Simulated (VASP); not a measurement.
InAg2Bi, 4 atoms in the cell. The typed cell holds 4 atoms: a = 4.998 Å, b = 5.017 Å, c = 5.115 Å, α = 59.17°, β = 59.24°, γ = 59.61°. 

- Program: VASP 6.6.1
- Task: single point
- Functional: r2SCAN
- Potentials or basis: VASP PAW PBE potentials, release 64 (In_d, Bi_d, Ag)
- Cutoff: 550 eV
- k mesh: 5 × 5 × 4, shifted
- Occupations: fermi-dirac, width 0.1 eV
- Spin: no spin polarisation
- Dipole correction: no
- Further INCAR settings: ALGO = Normal; EDIFF = 1e-06; NBANDS = 33

Potentials or basis: VASP PAW PBE potentials, release 64 (In_d, Bi_d, Ag).

The run is started by

```console
$ cat potpaw_PBE.64/In_d/POTCAR potpaw_PBE.64/Bi_d/POTCAR potpaw_PBE.64/Ag/POTCAR > POTCAR
$ cp INCAR.step1 INCAR
$ mpirun -np 1 vasp_std > vasp.out
$ cp INCAR.step2 INCAR
$ mpirun -np 1 vasp_std > vasp.out
```

Hardware: 1 thread of Intel Xeon 8259CL (shared host).

Q: How long does it take, and how much memory?

A: Run time: 18 min on 1 thread of Intel Xeon 8259CL, with other jobs on the host, peak memory 0.37 GiB. Counts: k points 50.
